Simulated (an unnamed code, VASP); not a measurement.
# Two plane-wave programs on Cs2VFeC6N6

The input INCAR:

```
  PREC = Accurate
  ENCUT = 520
  EDIFF = 1E-7
  ISMEAR = 0
  SIGMA = 0.1
  LREAL = Auto
  LASPH = True
  NELM = 150
  ALGO = Normal
  ISIF = 2
  LWAVE = False
  LCHARG = True
  ISPIN = 2
  MAGMOM = 0 0 2 4 0 0 0 0 0 0 0 0 0 0 0 0
  LORBIT = 11
  LMAXMIX = 4
  GGA = PE
  LELF = True
  LVHAR = True
  NBANDS = 64
```

Contents of KPOINTS:

```
regular mesh
0
Gamma
  4 4 4
```

File POSCAR:

```
Cs2VFeC6N6
1.0
    0.0000000000      5.1170000000      5.1170000000
    5.1170000000      0.0000000000      5.1170000000
    5.1170000000      5.1170000000      0.0000000000
Cs V Fe C N
2 1 1 6 6
Direct
    0.2500000000      0.2500000000      0.2500000000
    0.7500000000      0.7500000000      0.7500000000
    0.0000000000      0.0000000000      0.0000000000
    0.5000000000      0.5000000000      0.5000000000
    0.8126832100      0.1873167900      0.1873167900
    0.1873167900      0.8126832100      0.1873167900
    0.1873167900      0.1873167900      0.8126832100
    0.1873167900      0.8126832100      0.8126832100
    0.8126832100      0.1873167900      0.8126832100
    0.8126832100      0.8126832100      0.1873167900
    0.6983584100      0.3016415900      0.3016415900
    0.3016415900      0.6983584100      0.3016415900
    0.3016415900      0.3016415900      0.6983584100
    0.3016415900      0.6983584100      0.6983584100
    0.6983584100      0.3016415900      0.6983584100
    0.6983584100      0.6983584100      0.3016415900
```

Input for the unnamed code:

```yaml
crystal:
  lattice:
    - [0.0, 5.117, 5.117]
    - [5.117, 0.0, 5.117]
    - [5.117, 5.117, 0.0]
  atoms:
    - { symbol: Cs, position: [0.25, 0.25, 0.25] }
    - { symbol: Cs, position: [0.75, 0.75, 0.75] }
    - { symbol: V, position: [0.0, 0.0, 0.0], spin: 2.0 }
    - { symbol: Fe, position: [0.5, 0.5, 0.5], spin: 4.0 }
    - { symbol: C, position: [0.81268321, 0.18731679, 0.18731679] }
    - { symbol: C, position: [0.18731679, 0.81268321, 0.18731679] }
    - { symbol: C, position: [0.18731679, 0.18731679, 0.81268321] }
    - { symbol: C, position: [0.18731679, 0.81268321, 0.81268321] }
    - { symbol: C, position: [0.81268321, 0.18731679, 0.81268321] }
    - { symbol: C, position: [0.81268321, 0.81268321, 0.18731679] }
    - { symbol: "N", position: [0.69835841, 0.30164159, 0.30164159] }
    - { symbol: "N", position: [0.30164159, 0.69835841, 0.30164159] }
    - { symbol: "N", position: [0.30164159, 0.30164159, 0.69835841] }
    - { symbol: "N", position: [0.30164159, 0.69835841, 0.69835841] }
    - { symbol: "N", position: [0.69835841, 0.30164159, 0.69835841] }
    - { symbol: "N", position: [0.69835841, 0.69835841, 0.30164159] }
basis:
  ecutwfc: 420
kpoints:
  mp_grid: { grid: [4, 4, 4] }
hamiltonian:
  xc: pbe
scf:
  occupations: { method: gaussian, width: 0.1 }
  lower_state_search: "off"
output:
  forces: true
  stress: true
  eigenvalues: true
  populations: true
magnetization:
  spin_polarized: true
```

Alike in both runs: task single point; functional PBE; k mesh 4 × 4 × 4; occupations gaussian, width 0.1 eV; collinear spin.

|  | VASP | unnamed code |
| --- | --- | --- |
| version | VASP 6.6.1 | unnamed code |
| potentials or method | VASP PAW PBE potentials, release 64 (Cs_sv, V_sv, Fe, C, N) | scalar-relativistic, plane waves, PAW |
| plane-wave cutoff (eV) | 520 | 420 |
| valence electrons in the cell | 93 | 101 |

The unnamed code gave:

| Item | Value |
| --- | --- |
| gap on the k mesh at the Fermi level (eV) | 0.50 |
| least direct gap on the mesh (eV) | 0.78 |
| pressure (GPa) | 5.4 |
| rms of the force components (eV/Å) | 1.023 |
| net moment per atom (μB) | 0.19 |
| size of the moment on the site where the two differ most (μB) | 1.17 |

Q: What did VASP give for the same quantities?

A: gap on the k mesh at the Fermi level (eV): 0.53; least direct gap on the mesh (eV): 0.79; pressure (GPa): 6.0; rms of the force components (eV/Å): 1.084; net moment per atom (μB): 0.19; size of the moment on the site where the two differ most (μB): 1.64.

Site moments also hang on the region over which each program counts them. Atom by atom the forces differ by 0.172 eV/Å (rms over components). VASP's potentials hold 93 valence electrons a cell and the unnamed code's 101, so a difference there can come from the potentials and not from the codes.

Spin-orbit coupling is off throughout. Noted on VASP's run: the standard files for N, O and F lose accuracy on very short bonds.

Run times:

- unnamed code: 39 s of wall time on 1 thread of an Intel Xeon at 2.6 GHz (Ice Lake), started by `dft run input.yaml --threads 1 --pin off --max-ram 2560MiB --backend cpu --events-out ev --progress --plain --runs-dir out`.

Each run was timed once on a shared host, so it is rough. A run may also have computed things that aren't shown. The unnamed code was a development build. These times show the scale of the cost.
